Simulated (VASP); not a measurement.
# NaSrCl3: single point with PBEsol

Crystal: NaSrCl3.

```
CELL_PARAMETERS angstrom
5.25880 5.25833 -0.00022
-5.00360 5.00442 0.00022
0.00015 0.00058 10.07508
ATOMIC_POSITIONS crystal
Na 0.02306 0.00199 0.95267
Na 0.97394 0.00468 0.45264
Na 0.52301 0.50465 0.95261
Na 0.47391 0.50192 0.45261
Sr 0.56110 0.99319 0.22843
Sr 0.43581 0.01339 0.72846
Sr 0.06109 0.51334 0.22840
Sr 0.93580 0.49330 0.72843
Cl 0.37288 0.85410 0.99807
Cl 0.27079 0.80715 0.35948
Cl 0.41938 0.36594 0.19414
Cl 0.62387 0.15251 0.49811
Cl 0.07756 0.86600 0.69422
Cl 0.22606 0.30723 0.85952
Cl 0.87294 0.65260 0.99808
Cl 0.91933 0.14061 0.19418
Cl 0.77089 0.69940 0.35954
Cl 0.12392 0.35405 0.49812
Cl 0.72607 0.19946 0.85950
Cl 0.57757 0.64067 0.69416
```

| Property | Result |
| --- | --- |
| Program | VASP 6.6.1 |
| Task | single point |
| Functional | PBEsol |
| Potentials or basis | VASP PAW PBE potentials, release 64 (Na_pv, Sr_sv, Cl) |
| Cutoff | 500 eV |
| k mesh | 2 × 2 × 2 |
| Occupations | fermi-dirac, width 0.05 eV |
| Spin | no spin polarisation |

- Pressure: 0.1 GPa
- Largest force: 0.015 eV/Å
- Band gap on the k mesh: 5.12 eV

Forces in eV/Å, atoms in the order of the input:
```
Na  -0.002 -0.001  0.001
Na   0.001 -0.001  0.002
Na  -0.001 -0.001  0.002
Na   0.000  0.001  0.002
Sr   0.002 -0.002 -0.011
Sr  -0.003  0.002 -0.011
Sr  -0.002  0.003 -0.011
Sr   0.003 -0.002 -0.011
Cl  -0.001 -0.012 -0.002
Cl  -0.004 -0.002  0.014
Cl  -0.002  0.011 -0.001
Cl   0.003  0.013 -0.005
Cl  -0.011  0.002 -0.002
Cl   0.002  0.005  0.014
Cl  -0.013 -0.003 -0.002
Cl   0.010 -0.001 -0.001
Cl  -0.003 -0.005  0.014
Cl   0.013  0.003 -0.004
Cl   0.005  0.002  0.014
Cl   0.001 -0.011 -0.001
```

Levels at points of the mesh, in eV from the valence-band top:
```csv
k point,band 73,band 74,band 75,band 76,band 77,band 78,band 79,band 80
"(0.00, 0.00, 0.00)",-0.23,-0.12,-0.12,0.00,5.12,6.42,6.49,6.56
"(0.50, 0.00, 0.00)",-0.23,-0.23,-0.07,-0.07,6.25,6.25,6.54,6.54
"(0.00, 0.50, 0.00)",-0.27,-0.27,-0.07,-0.07,6.20,6.20,6.38,6.38
"(0.50, 0.50, 0.00)",-0.18,-0.18,-0.15,-0.15,6.38,6.38,6.38,6.38
"(0.00, 0.00, 0.50)",-0.19,-0.19,-0.14,-0.14,5.87,5.87,6.63,6.63
"(0.50, 0.00, 0.50)",-0.19,-0.19,-0.19,-0.19,6.50,6.50,6.50,6.50
"(0.00, 0.50, 0.50)",-0.19,-0.19,-0.16,-0.16,6.30,6.30,6.45,6.45
"(0.50, 0.50, 0.50)",-0.26,-0.26,-0.19,-0.19,6.32,6.32,6.49,6.49
```

It used 680 s of CPU time on 1 thread of Intel Xeon 8481C, with other jobs on the host.

Caveat: the k points lie up to 0.44 Å⁻¹ apart; the PAW data sets were made with another functional, which shifts forces and pressure a little.
